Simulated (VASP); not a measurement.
Runs of VASP 6.6.1 on GaSb. The structure is that of space group F-43m (No. 216), or close to it. The cells are those of the table. 

```tsv
cell	gap on the mesh (eV)	pressure (GPa)
a = 4.397 Å, angles 60.0°, 2 atoms	(b)	-2.0
a = 4.215 Å, angles 60.0°, 2 atoms	0.87	5.7
a = 4.177 Å, angles 60.0°, 2 atoms	(a)	8.0
a = 4.253 Å, angles 60.0°, 2 atoms	0.80	(c)
```

Alike in all rows: task single point; level r2SCAN; potentials or basis VASP PAW PBE potentials, release 64 (Ga_d, Sb); no spin polarisation; k mesh 6 × 6 × 6; cutoff (eV) 550; smearing gaussian 0.01 eV.

Problem. Estimate the missing entries.

Solution. (a) 0.94; (b) 0.08; (c) 3.7.

Caveats: the PAW data sets were made with another functional, which shifts forces and pressure a little; spin-orbit coupling is left out, which moves the levels of the heavy elements; the cell stands under pressure (at least some runs); semilocal functionals underestimate gaps, and a narrow one can read as zero (at least some runs).

A k mesh can miss the band edges, and the runs leave out spin-orbit coupling on Ga, Sb.

Cost: 4 timed runs behind this (r2SCAN single point; inputs of 2 atoms) took 52 to 76 s of wall time each, on one MPI rank of Intel Xeon 8481C. Launch command: `mpirun -np 1 vasp_std > vasp.out`. The hosts were shared with other jobs, which can slow a run.
